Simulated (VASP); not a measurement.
# In2SiS (P6/mmm) in VASP: further runs

The runs below take In2SiS through relaxation of cell and atoms, with PBE.

All numbers are computed with VASP 6.6.1; they aren't measurements. Logs are shortened: lines on timing, memory, paths and dates and some standing lists are left out, and cuts for length are marked.

## Step 1: The cell of the first run

It takes space group P6/mmm (No. 191, hexagonal). The conventional cell has a = 5.147 Å, b = 5.147 Å, c = 3.996 Å, α = 90.00°, β = 90.00°, γ = 120.00°. Within 4.0 Å of In (site symmetry -6m2) lie 5 In at 2.97 to 4.00 Å and 3 S at 2.97 Å and 6 Si at 3.58 Å. Within 2.6 Å of Si (site symmetry 6/mmm) lie 2 S at 2.00 Å. S (site symmetry 6/mmm) has 2 Si at 2.00 Å within 2.6 Å.

The cell was generated, and may not be a known phase.

## Step 2: Relaxation of cell and atoms, PBE

File INCAR:

```
PREC     = Accurate       # precision mode
ENCUT    = 500            # plane-wave cutoff, eV
EDIFF    = 1E-7           # SCF threshold, eV
ISMEAR   = 0              # smearing method
SIGMA    = 0.15           # smearing width, eV
LREAL    = False          # projectors in reciprocal space
LASPH    = True           # aspherical terms in the spheres
NELM     = 120            # most SCF steps
ALGO     = Normal         # electronic algorithm
ISIF     = 3              # what is computed and relaxed
LWAVE    = False          # write WAVECAR
LCHARG   = False          # write CHGCAR
GGA      = PE             # functional
IBRION   = 2              # ionic algorithm
NSW      = 36             # ionic steps
EDIFFG   = -0.08          # ionic threshold
GGA_COMPAT= False        
NELMIN   = 4
```

File KPOINTS:

```
regular mesh
0
Gamma
  3 3 4
```

File POSCAR:

```
In2SiS
1.0
    5.1467744400      0.0000000000      0.0000000000
   -2.5733872200      4.4572374100      0.0000000000
    0.0000000000      0.0000000000      3.9962580900
In Si S
2 1 1
Direct
    0.3333333300      0.6666666700      0.0000000000
    0.6666666700      0.3333333300      0.0000000000
    0.0000000000      0.0000000000      0.5000000000
    0.0000000000      0.0000000000      0.0000000000
```

Potentials or basis: VASP PAW PBE potentials, release 64 (In_d, Si, S).

Run with:

```bash
$ cat potpaw_PBE.64/In_d/POTCAR potpaw_PBE.64/Si/POTCAR potpaw_PBE.64/S/POTCAR > POTCAR
$ mpirun -np 1 vasp_std > vasp.out
```

OUTCAR:

```text
PREC = Accurate
   ENCUT = 500
   EDIFF = 1E-7
   ISMEAR = 0
   LREAL = False
   LASPH = True
   NELM = 120
   ISIF = 3
   GGA = PE
   IBRION = 2
   NSW = 36
   EDIFFG = -0.08
   NELMIN = 4

 ion  position               nearest neighbor table
   1  0.333  0.667  0.000-   2 2.97   4 2.97   2 2.97   4 2.97   4 2.97   2 2.97   3 3.58   3 3.58
                             3 3.58   3 3.58   3 3.58   3 3.58
   2  0.667  0.333  0.000-   1 2.97   4 2.97   1 2.97   4 2.97   4 2.97   1 2.97   3 3.58   3 3.58
                             3 3.58   3 3.58   3 3.58   3 3.58
   3  0.000  0.000  0.500-   4 2.00   4 2.00   1 3.58   1 3.58   2 3.58   2 3.58   1 3.58   1 3.58
                             2 3.58   2 3.58   2 3.58   2 3.58   1 3.58   1 3.58
   4  0.000  0.000  0.000-   3 2.00   3 2.00   1 2.97   2 2.97   1 2.97   2 2.97   2 2.97   1 2.97

  LATTYP: Found a hexagonal cell.
 ALAT       =     5.1467744400
 C/A-ratio  =     0.7764587581

  Lattice vectors:

 A1 = (   5.1467744400,   0.0000000000,   0.0000000000)
 A2 = (  -2.5733872200,   4.4572374100,   0.0000000000)
 A3 = (   0.0000000000,   0.0000000000,   3.9962580900)

Analysis of symmetry for initial positions (statically):
=====================================================================
 Subroutine PRICEL returns:
 Original cell was already a primitive cell.

 Routine SETGRP: Setting up the symmetry group for a
 hexagonal supercell.

 Subroutine GETGRP returns: Found 24 space group operations
 (whereof 24 operations were pure point group operations)
 out of a pool of 24 trial point group operations.

The static configuration has the point symmetry D_6h.

Analysis of symmetry for dynamics (positions and initial velocities):
=====================================================================
 Subroutine PRICEL returns:
 Original cell was already a primitive cell.

 Routine SETGRP: Setting up the symmetry group for a
 hexagonal supercell.

 Subroutine GETGRP returns: Found 24 space group operations
 (whereof 24 operations were pure point group operations)
 out of a pool of 24 trial point group operations.

The dynamic configuration has the point symmetry D_6h.

 Subroutine INISYM returns: Found 24 space group operations
 (whereof 24 operations are pure point group operations),
 and found     1 'primitive' translations

----------------------------------------------------------------------------------------

                                     Primitive cell

  volume of cell :      91.6757

  direct lattice vectors                    reciprocal lattice vectors
     5.146774440  0.000000000  0.000000000     0.194296449  0.112177107  0.000000000
    -2.573387220  4.457237410  0.000000000     0.000000000  0.224354215  0.000000000
     0.000000000  0.000000000  3.996258090     0.000000000  0.000000000  0.250234088

  length of vectors
     5.146774440  5.146774438  3.996258090     0.224354215  0.224354215  0.250234088

  position of ions in fractional coordinates (direct lattice)
     0.333333330  0.666666670  0.000000000
     0.666666670  0.333333330  0.000000000
     0.000000000  0.000000000  0.500000000
     0.000000000  0.000000000  0.000000000

  ion indices of the primitive-cell ions
   primitive index   ion index
                 1           1
                 2           2
                 3           3
                 4           4

----------------------------------------------------------------------------------------

 KPOINTS: regular mesh

Automatic generation of k-mesh.
 Grid dimensions read from file:
 generate k-points for:    3    3    4

 Generating k-lattice:

  Cartesian coordinates                     Fractional coordinates (reciprocal lattice)
     0.064765483  0.037392369  0.000000000     0.333333333  0.000000000  0.000000000
     0.000000000  0.074784738  0.000000000     0.000000000  0.333333333  0.000000000
     0.000000000  0.000000000  0.062558522     0.000000000  0.000000000  0.250000000

  Length of vectors
     0.074784738  0.074784738  0.062558522

  Shift w.r.t. Gamma in fractional coordinates (k-lattice)
     0.000000000  0.000000000  0.000000000

 Subroutine IBZKPT returns following result:
 ===========================================

 Found      9 irreducible k-points:

 Following reciprocal coordinates:
            Coordinates               Weight
  0.000000  0.000000  0.000000      1.000000
  0.333333  0.000000  0.000000      6.000000
  0.333333  0.333333  0.000000      2.000000
  0.000000  0.000000  0.250000      2.000000
  0.333333  0.000000  0.250000     12.000000
  0.333333  0.333333  0.250000      4.000000
  0.000000  0.000000  0.500000      1.000000
  0.333333  0.000000  0.500000      6.000000
  0.333333  0.333333  0.500000      2.000000
   k-points           NKPTS =      9   k-points in BZ     NKDIM =      9   number of bands    NBANDS=     22
   number of dos      NEDOS =    301   number of ions     NIONS =      4
   total plane-waves  NPLWV =  48000
   dimension x,y,z NGX =    40 NGY =   40 NGZ =   30
   dimension x,y,z NGXF=    80 NGYF=   80 NGZF=   60
   ions per type =               2   1   1
   NGX,Y,Z   is equivalent  to a cutoff of  12.92, 12.92, 12.48 a.u.
   NGXF,Y,Z  is equivalent  to a cutoff of  25.84, 25.84, 24.96 a.u.
 SYSTEM =  unknown system
   PREC   = accura    normal or accurate (medium, high low for compatibility)
   ISTART =      0    job   : 0-new  1-cont  2-samecut
   ICHARG =      2    charge: 1-file 2-atom 10-const
   ISPIN  =      1    spin polarized calculation?
   LNONCOLLINEAR =      F non collinear calculations
   LSORBIT =      F    spin-orbit coupling
   LASPH  =      T    aspherical Exc in radial PAW
   ENCUT  =  500.0 eV  36.75 Ry    6.06 a.u.   9.38  9.38  7.29*2*pi/ulx,y,z
   NELM   =    120;   NELMIN=  4; NELMDL= -5     # of ELM steps
   EDIFF  = 0.1E-06   stopping-criterion for ELM
   LREAL  =      F    real-space projection
   EDIFFG = -.8E-01   stopping-criterion for IOM
   NSW    =     36    number of steps for IOM
   IBRION =      2    ionic relax: 0-MD 1-quasi-New 2-CG
   NFREE  =      1    steps in history (QN), initial steepest desc. (CG)
   ISIF   =      3    stress and relaxation
   ISYM   =      2    0-nonsym 1-usesym 2-fastsym
   POTIM  = 0.5000    time-step for ionic-motion
   TEBEG  =    0.0;   TEEND  =   0.0 temperature during run
   PSTRESS=    0.0 pullay stress
   NELECT =      36.0000    total number of electrons
   NUPDOWN=      -1.0000    fix difference up-down
   EMIN   =  10.00;   EMAX   =-10.00  energy-range for DOS
   EFERMI =   0.00;   METHOD = LEGACY
   ISMEAR =     0;   SIGMA  =   0.15  broadening in eV -4-tet -1-fermi 0-gaus
   EFERMI_NEDOS =   21; number of points for ismear=-14 and -15
   IALGO  =     38    algorithm
   IMIX   =      4    mixing-type and parameters
     AMIX     =   0.40;   BMIX     =  1.00
     AMIX_MAG =   1.60;   BMIX_MAG =  1.00
  volume/ion in A,a.u.               =      22.92       154.66
  Fermi-wavevector in a.u.,A,eV,Ry     =   1.198830  2.265460 19.554196  1.437193
  Thomas-Fermi vector in A             =   2.334708
   LORBIT       =      0    0 simple, 1 ext, 2 COOP (PROOUT), +10 PAW based schemes
   GGA     = PE    functional components
   LHFCALC =     F    Hartree Fock is set to
   AEXX    =    0.0000 exact exchange contribution
   IVDW    =     0    specifies the selected vdW correction
   LEPSILON=     F    determine dielectric tensor
   LRPA    =     F    only Hartree local field effects (RPA)
 conjugate gradient relaxation of ions
 non-spin polarized calculation
 Gauss-broadening in eV      SIGMA  =   0.15
  energy-cutoff  :      500.00
  volume of cell :       91.68
 maximum number of plane-waves:      2378
 NGX is ok and might be reduce to    40

--------------------------------------- Ionic step        1  -------------------------------------------

 number of electron      36.0000004 magnetization

 Free energy of the ion-electron system (eV)
  ---------------------------------------------------
  ext. energy  EPLUGINS =         0.00000000
  ---------------------------------------------------
  free energy    TOTEN  =       -11.46878464 eV

  energy without entropy =      -11.45145445  energy(sigma->0) =      -11.46011955

 E-fermi :   6.4037     XC(G=0):  -9.9082

 val. band max:        6.3224420256   @ k =   0.0000   0.0000   0.2500
 cond. band min:       6.5447643581   @ k =   0.3333   0.3333   0.2500
 fundamental gap:      0.2223223326
 Fermi energy:         6.4036979366

 k-point     1 :       0.0000    0.0000    0.0000
  band No.  band energies     occupation
      1      -9.1377      2.00000
      2      -7.8438      2.00000
      3      -7.8438      2.00000
      4      -7.7419      2.00000
      5      -7.7419      2.00000
      6      -7.7233      2.00000
[... 14 lines left out ...]
     21      10.0135      0.00000
     22      10.0135      0.00000

 k-point     2 :       0.3333    0.0000    0.0000
  band No.  band energies     occupation
      1      -9.0669      2.00000
      2      -7.9785      2.00000
      3      -7.9555      2.00000
      4      -7.8139      2.00000
      5      -7.7582      2.00000
      6      -7.7178      2.00000
[... 278 lines left out ...]
 VOLUME and BASIS-vectors are now :
 -----------------------------------------------------------------------------
  energy-cutoff  :      500.00
  volume of cell :      114.18
      direct lattice vectors                 reciprocal lattice vectors
     5.385583814  0.000000000  0.000000000     0.185680891  0.107202912 -0.000000000
    -2.692791907  4.664052394  0.000000000     0.000000000  0.214405825 -0.000000000
     0.000000000  0.000000000  4.545533830     0.000000000  0.000000000  0.219996163

 POSITION                                       TOTAL-FORCE (eV/Angst)
 -----------------------------------------------------------------------------------
     -0.00000      3.10937      0.00000         0.000000      0.000000      0.000000
      2.69279      1.55468      0.00000         0.000000     -0.000000     -0.000000
      0.00000      0.00000      2.27277        -0.000000     -0.000000      0.000000
      0.00000      0.00000      0.00000        -0.000000     -0.000000      0.000000
 -----------------------------------------------------------------------------------
    total drift:                                0.000000     -0.000000      0.000000

  FREE ENERGIE OF THE ION-ELECTRON SYSTEM (eV)
  ---------------------------------------------------
  free  energy   TOTEN  =       -12.7579186056 eV

  energy  without entropy=      -12.7337715781  energy(sigma->0) =      -12.74584509

--------------------------------------- Ionic step        4  -------------------------------------------

 number of electron      36.0000021 magnetization

 Free energy of the ion-electron system (eV)
  ---------------------------------------------------
  ext. energy  EPLUGINS =         0.00000000
  ---------------------------------------------------
  free energy    TOTEN  =       -12.85953847 eV

  energy without entropy =      -12.83464202  energy(sigma->0) =      -12.84709024

 E-fermi :   4.1427     XC(G=0):  -8.7368

 val. band max:        4.0863223397   @ k =   0.0000   0.0000   0.5000
 cond. band min:       4.1539691795   @ k =   0.3333   0.3333   0.2500
 fundamental gap:      0.0676468398
 Fermi energy:         4.1427306531

 k-point     1 :       0.0000    0.0000    0.0000
  band No.  band energies     occupation
      1     -10.4106      2.00000
      2     -10.2734      2.00000
      3     -10.2734      2.00000
      4     -10.2212      2.00000
      5     -10.2212      2.00000
      6     -10.1720      2.00000
[... 14 lines left out ...]
     21       6.4554      0.00000
     22       6.4915      0.00000

 k-point     2 :       0.3333    0.0000    0.0000
  band No.  band energies     occupation
      1     -10.4141      2.00000
      2     -10.3397      2.00000
      3     -10.2967      2.00000
      4     -10.2288      2.00000
      5     -10.2064      2.00000
      6     -10.1839      2.00000
[... 202 lines left out ...]
 VOLUME and BASIS-vectors are now :
 -----------------------------------------------------------------------------
  energy-cutoff  :      500.00
  volume of cell :      120.31
      direct lattice vectors                 reciprocal lattice vectors
     5.559292356  0.000000000  0.000000000     0.179879009  0.103853194  0.000000000
    -2.779646178  4.814488404  0.000000000     0.000000000  0.207706389  0.000000000
     0.000000000 -0.000000000  4.494998949     0.000000000 -0.000000000  0.222469462

 POSITION                                       TOTAL-FORCE (eV/Angst)
 -----------------------------------------------------------------------------------
     -0.00000      3.20966      0.00000         0.000000     -0.000000      0.000000
      2.77965      1.60483      4.49500        -0.000000      0.000000     -0.000000
      2.77965      4.81449      2.24750        -0.000000      0.000000     -0.000000
      2.77965      4.81449      0.00000        -0.000000      0.000000     -0.000000
 -----------------------------------------------------------------------------------
    total drift:                                0.000000     -0.000000      0.000000

  FREE ENERGIE OF THE ION-ELECTRON SYSTEM (eV)
  ---------------------------------------------------
  free  energy   TOTEN  =       -12.8595384696 eV

  energy  without entropy=      -12.8346420201  energy(sigma->0) =      -12.84709024

 reached required accuracy - stopping structural energy minimisation
```

Wall time 78 s (1 thread of Intel Xeon (Emerald Rapids), shared host); peak memory 0.22 GiB.

Results:

```
Free energy                           : -12.8595 eV
Relaxed volume                        : 30.08 Å³/atom
Relaxed cell                          : a = 5.559 Å, b = 5.559 Å, c = 4.495 Å, α = 90.00°, β = 90.00°, γ = 120.00°
Space group after relaxing (to 0.1 Å) : P6/mmm (No. 191)
Energy gained by relaxing             : 347.7 meV/atom
Ionic steps                           : 4
Pressure after relaxing               : 0.2 GPa
Band gap on the k mesh                : zero (bands 18 and 19 overlap by 1.44 eV)
```

Step by step:
| step | energy change (eV) | largest force (eV/Å) | pressure (GPa) | volume (Å³) |
| --- | --- | --- | --- | --- |
| 1 | 0.0000 | 0.0000 | 17.26 | 91.68 |
| 2 | -1.0792 | 0.0000 | -1.89 | 127.82 |
| 3 | -1.2891 | 0.0000 | 1.62 | 114.18 |
| 4 | -1.3908 | 0.0000 | 0.16 | 120.31 |

Final structure:
```
In Si S
1.0
     5.55929    0.00000    0.00000
    -2.77965    4.81449    0.00000
     0.00000    0.00000    4.49500
In Si S
2 1 1
Direct
  0.33333 0.66667 0.00000
  0.66667 0.33333 0.00000
  0.00000 0.00000 0.50000
  0.00000 0.00000 0.00000
```

Levels at points of the mesh, in eV from the Fermi level:
```
           k point  band 14  band 15  band 16  band 17  band 18  band 19  band 20  band 21  band 22
(0.00, 0.00, 0.00)    -4.43    -4.02    -4.02    -1.57    -0.18    -0.18     2.31     2.31     2.35
(0.00, 0.00, 0.50)    -3.48    -3.48    -0.99    -0.83    -0.06    -0.06     0.38     0.38     1.99
```

Caveat: the k points lie up to 0.44 Å⁻¹ apart in the final cell, too coarse for converged energies and pressures of a metal; the volume moved by over 15 % at a fixed basis, so the end points are rough; spin-orbit coupling is left out, which moves the levels of the heavy elements.

(Part 1 of 2 ends here.)

The gap in the log of VASP goes by the Fermi energy; the results here count the filled bands.